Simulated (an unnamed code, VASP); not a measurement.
# Two plane-wave programs on CrSeS

INCAR

```
  ALGO = Normal
  DIPOL = 0.5 0.5 0.302
  EDIFF = 1E-7
  ENCUT = 520
  GGA = PE
  IDIPOL = 3
  ISIF = 2
  ISMEAR = -1
  LASPH = True
  LCHARG = False
  LDIPOL = True
  LREAL = False
  LWAVE = False
  NBANDS = 19
  NELM = 100
  PREC = Accurate
  SIGMA = 0.02
```

Contents of KPOINTS:

```
k-points
0
Gamma
  12 12 1
```

POSCAR

```
CrSeS
1.0
    3.1546734031      0.0000000000      0.0000000000
   -1.5773367015      2.7320273078      0.0000000000
    0.0000000000      0.0000000000     29.8097977360
Cr S Se
1 1 1
Direct
    0.0000000000      0.0000000000      0.3046117854
    0.3333333333      0.6666666667      0.3508380455
    0.6666666667      0.3333333333      0.2502926447
```

Input for the unnamed code:

```yaml
crystal:
  lattice:
    - [3.1546734031, 0.0, 0.0]
    - [-1.5773367015, 2.7320273078, 0.0]
    - [0.0, 0.0, 29.809797736]
  atoms:
    - { symbol: Cr, position: [0.0, 0.0, 0.3046117854] }
    - { symbol: S, position: [0.3333333333, 0.6666666667, 0.3508380455] }
    - { symbol: Se, position: [0.6666666667, 0.3333333333, 0.2502926447] }
  periodic: [true, true, false]
kpoints:
  mp_grid: { grid: [12, 12, 1] }
  band_path:
    path:
      - [0, 0, 0]
      - [0.5, 0, 0]
      - [0.3333333333333, 0.3333333333333, 0]
      - [0, 0, 0]
    npoints: 10
hamiltonian:
  xc: pbe
scf:
  occupations: { method: fermi_dirac, width: 0.02 }
  n_extra_bands: 4
output:
  forces: true
  stress: true
  eigenvalues: true
```

Alike in both runs: task single point; functional PBE; k mesh 12 × 12 × 1; occupations fermi-dirac, width 0.02 eV; no spin polarisation.

|  | VASP | unnamed code |
| --- | --- | --- |
| version | VASP 6.6.1 | unnamed code |
| potentials or method | VASP PAW PBE potentials, release 64 (Cr_pv, S, Se) | plane waves, PAW |
| plane-wave cutoff (eV) | 520 | 420 |
| valence electrons in the cell | 24 | 36 |

```tsv
	VASP	unnamed code	unnamed code less VASP
rms of the force components (eV/Å)	0.133	0.132	-0.0002
```

Atom by atom the forces differ by 0.009 eV/Å (rms over components). The functional is the same, so the differences come from potentials, cutoffs and numerics. VASP's potentials hold 24 valence electrons a cell and the unnamed code's 36, so a difference there can come from the potentials and not from the codes.

Cost of the runs:

- unnamed code: 4.7 s of wall time on 4 threads of an Intel Xeon Platinum 8259CL (Skylake/Cascade Lake), started by `dft run input.yaml --threads 4 --pin off --max-ram 5529MiB --backend cpu --events-out ev --progress --plain --runs-dir out`.

Each run was timed once on a shared host, so it is rough. A run may also have computed things that aren't shown. The unnamed code was a development build.
